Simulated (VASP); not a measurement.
A run of VASP 6.6.1:

File INCAR:

```
SYSTEM = CsSnI3
PREC = Accurate ; ENCUT = 520
EDIFF = 1E-7 ; ISMEAR = 0
SIGMA = 0.01 ; LREAL = .FALSE.
LASPH = .TRUE. ; NELM = 80
ALGO = Normal ; ISIF = 2
LWAVE = .FALSE. ; LCHARG = .TRUE.
GGA = PS ; LELF = .TRUE.
LVHAR = .TRUE. ; NBANDS = 30
```

KPOINTS

```
Automatic mesh
0
G
  6 6 6
  0 0 0
```

Contents of POSCAR:

```
CsSnI3
1.0
    6.3794342389      0.0000000000      0.0000000000
    0.0000000000      6.3794342389      0.0000000000
    0.0000000000      0.0000000000      6.0877073143
Cs Sn I
1 1 3
Direct
    0.0000000000      0.0000000000      0.0000000000
    0.5000000000      0.5000000000      0.5000000000
    0.0000000000      0.5000000000      0.5000000000
    0.5000000000      0.0000000000      0.5000000000
    0.5000000000      0.5000000000      0.0000000000
```

Potentials or basis: VASP PAW PBE potentials, release 64 (Cs_sv, Sn_d, I).

Launch:

```sh
$ cat potpaw_PBE.64/Cs_sv/POTCAR potpaw_PBE.64/Sn_d/POTCAR potpaw_PBE.64/I/POTCAR > POTCAR
$ mpirun -np 1 vasp_std > vasp.out
```

Hardware: 1 thread of AMD EPYC 9R45 96-Core Processor (Zen 5), with other jobs on the host.

Q: Estimate the wall time of this run.

A: Wall time 2.2 min on 1 thread of AMD EPYC 9R45 96-Core Processor (Zen 5) (shared host), peak memory 0.47 GiB. Counts: scf iterations 15, k points 40.
